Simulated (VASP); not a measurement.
Set up this calculation in VASP 6.6.1, as the native input.

| Item | Value |
| --- | --- |
| Task | single point |
| Functional | PBE |
| Potentials or basis | VASP PAW PBE potentials, release 64 (As) |
| Cutoff | 400 eV |
| k mesh | 12 × 12 × 1 |
| Occupations | gaussian, width 0.04 eV |
| Spin | no spin polarisation |
| Dipole correction | yes |
| Further INCAR settings | ALGO = Normal; EDIFF = 1e-06; NBANDS = 12; NELMDL = -8 |

The structure of As lies in POSCAR:

```
As
1.0
    3.6048451665      0.0000000000      0.0000000000
   -1.8024225832      3.1218874909      0.0000000000
    0.0000000000      0.0000000000     24.4218883770
As
2
Direct
    0.3333333333      0.6666666667      0.6451310025
    1.0000000000      0.0000000000      0.7020623670
```

The input as run:

INCAR

```
SYSTEM = As
  PREC = Accurate
  ENCUT = 400
  EDIFF = 1E-6
  ISMEAR = 0
  SIGMA = 0.04
  LREAL = .FALSE.
  LASPH = .TRUE.
  NELM = 120
  ALGO = Normal
  ISIF = 2
  LWAVE = .FALSE.
  LCHARG = .FALSE.
  LDIPOL = .TRUE.
  IDIPOL = 3
  DIPOL = 0.5 0.5 0.674
  GGA = PE
  NBANDS = 12
  GGA_COMPAT = .FALSE.
  NELMDL = -8
```

KPOINTS

```
regular mesh
0
G
  12 12 1
  0 0 0
```

Potentials or basis: VASP PAW PBE potentials, release 64 (As).

Command:

```console
$ cat potpaw_PBE.64/As/POTCAR > POTCAR
$ mpirun -np 1 vasp_std > vasp.out
```

Results of the run:

```yaml
Largest_force: 0.096 eV/Å
Band_gap_on_the_k_mesh: 1.64 eV (least direct gap 1.95 eV)
```

It took 53 s on 1 thread of Intel(R) Xeon(R) Processor (Emerald Rapids), with other jobs on the host, peak memory 0.28 GiB.
